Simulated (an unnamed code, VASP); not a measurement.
## Two plane-wave programs on LiSe4

```
CELL_PARAMETERS angstrom
3.75430 -4.71971 0.00000
3.75430 4.71971 0.00000
0.00000 0.00000 4.33507
ATOMIC_POSITIONS crystal
Li 0.00000 0.00000 0.00000
Se 0.61703 0.38297 0.00000
Se 0.38297 0.61703 0.00000
Se 0.84376 0.84376 0.50000
Se 0.15624 0.15624 0.50000
```

Change from the starting cell: ordered vacancies on the cation sites of rutile (Cmmm, No. 65).

Alike in both runs: task relaxation of cell and atoms; functional PBE; k mesh 6 × 6 × 10; occupations gaussian, width 0.1 eV; no spin polarisation.

```csv
,VASP,unnamed code
version,VASP 6.6.1,unnamed code
potentials or method,"VASP PAW PBE potentials, release 64 (Li_sv, Se)","scalar-relativistic, plane waves, PAW"
plane-wave cutoff (eV),600,420
valence electrons in the cell,27,67
```

The unnamed code gave:

```
gap on the k mesh at the Fermi level, each at its own relaxed structure (eV)  : none
relaxed volume (Å³/atom)                                                      : 32.81
relaxed length of the cell vector where the two differ most in proportion (Å) : 6.266
```

Task: Estimate VASP's values.

Result: gap on the k mesh at the Fermi level, each at its own relaxed structure (eV): none; relaxed volume (Å³/atom): 32.54; relaxed length of the cell vector where the two differ most in proportion (Å): 6.233.

A gap of «none» marks a metal or a gap that the smearing closes. VASP's potentials hold 27 valence electrons a cell and the unnamed code's 67, so a difference there can come from the potentials and not from the codes.

Noted on VASP's run: the cutoff is under 1.25 times that of the potentials, so the pressure is a little rough.

Run times:

- unnamed code: 165 s of wall time on 1 thread of an Intel Xeon 6975P-C (Granite Rapids), started by `dft run input.yaml --threads 1 --pin off --max-ram 2048MiB --backend cpu --events-out ev --progress --plain --runs-dir out`.

Each time is that of a single run on a shared host, so it is rough. The unnamed code's time covers its whole relaxation, of 9 steps. The unnamed code was a development build. These times show the scale of the cost.
